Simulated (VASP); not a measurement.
The system is ZnSi4S (an interface model).

```
CELL_PARAMETERS angstrom
2.71639 -2.71639 0.00000
0.00000 0.00000 5.43279
-8.08223 -8.08223 0.00000
ATOMIC_POSITIONS crystal
Zn 0.00805 0.98929 0.68071
Zn 0.49607 0.49057 0.83969
Si 0.99670 0.99835 0.00082
Si 0.00987 0.25532 0.50808
Si 0.00145 0.00506 0.34147
Si 0.99786 0.25189 0.17058
Si 0.51357 0.48298 0.50265
Si 0.48866 0.75150 0.33027
Si 0.50897 0.48589 0.16697
Si 0.49820 0.73940 0.99245
S 0.98083 0.23825 0.84265
S 0.46987 0.75614 0.67317
```

Program: VASP 6.6.1. Alike in all runs: task single point; potentials or basis VASP PAW PBE potentials, release 64 (Zn, Si, S); no spin polarisation; cell as given; cutoff (eV) 520; smearing fermi-dirac 0.05 eV.

Order these runs on this cell by their pressure, lowest first.
A. level PBEsol; k mesh 1 × 1 × 1, shifted
B. level PBE; k mesh 4 × 3 × 1
C. level PBEsol; k mesh 4 × 3 × 1

A (-6.8 GPa), C (1.0 GPa), B (3.3 GPa).

Caveats: all runs use coarse meshes; the PAW data sets were made with another functional, which shifts forces and pressure a little (some runs).

Wall times with 12 atoms in the input: PBEsol single point (2 runs), 17 to 66 s each; PBE single point, 54 s. They ran on one MPI rank of Intel Xeon 6975P-C (Granite Rapids). Launch command: `mpirun -np 1 vasp_std > vasp.out`. This isn't a like-for-like benchmark. The hosts were shared with other jobs.
